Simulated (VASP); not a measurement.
# MgS: single point with PBEsol

MgS:

```xyz
2
Lattice="0.0000 2.5654 2.6069 2.5654 0.0000 2.6069 2.5654 2.5654 0.0000" Properties=species:S:1:pos:R:3 pbc="T T T"
Mg    0.0000    0.0000    0.0000
S     2.5654    2.5654    2.6069
```

This cell differs from its parent crystal: strained cell.

| Property | Result |
| --- | --- |
| Program | VASP 6.6.1 |
| Task | single point |
| Functional | PBEsol |
| Potentials or basis | VASP PAW PBE potentials, release 64 (Mg, S) |
| Cutoff | 600 eV |
| k mesh | 6 × 6 × 6 |
| Occupations | gaussian, width 0.02 eV |
| Spin | no spin polarisation |
| Dipole correction | no |
| Further INCAR settings | ALGO = Normal; EDIFF = 1e-06; NBANDS = 11 |

```yaml
Pressure: 1.0 GPa
Band_gap_on_the_k_mesh: 2.68 eV (least direct gap 3.75 eV)
```

Stress tensor (GPa, compression positive):
```
 1.62  0.00  0.00
 0.00  1.62  0.00
 0.00  0.00 -0.26
```

Levels at points of the mesh, in eV from the valence-band top:
| k point | band 1 | band 2 | band 3 | band 4 | band 5 | band 6 | band 7 | band 8 | band 9 |
| --- | --- | --- | --- | --- | --- | --- | --- | --- | --- |
| (0.00, 0.00, 0.00) | -12.88 | -0.07 | -0.07 | 0.00 | 3.75 | 7.68 | 7.85 | 7.85 | 10.18 |
| (0.50, 0.00, 0.00) | -11.49 | -5.08 | -0.70 | -0.65 | 4.39 | 6.73 | 6.90 | 10.30 | 12.08 |
| (0.50, 0.50, 0.00) | -11.13 | -4.46 | -1.76 | -1.76 | 2.77 | 4.15 | 11.97 | 12.82 | 13.56 |
| (0.50, 0.00, 0.50) | -11.06 | -4.44 | -1.91 | -1.77 | 2.68 | 4.10 | 12.14 | 12.86 | 13.22 |

Run time: 22 s on 1 thread of Intel Xeon 8481C, on a shared host, peak memory 0.17 GiB.

Caveat: the cell differs from its parent crystal (strained cell); the PAW data sets were made with another functional, which shifts forces and pressure a little. A k mesh can miss the band edges.
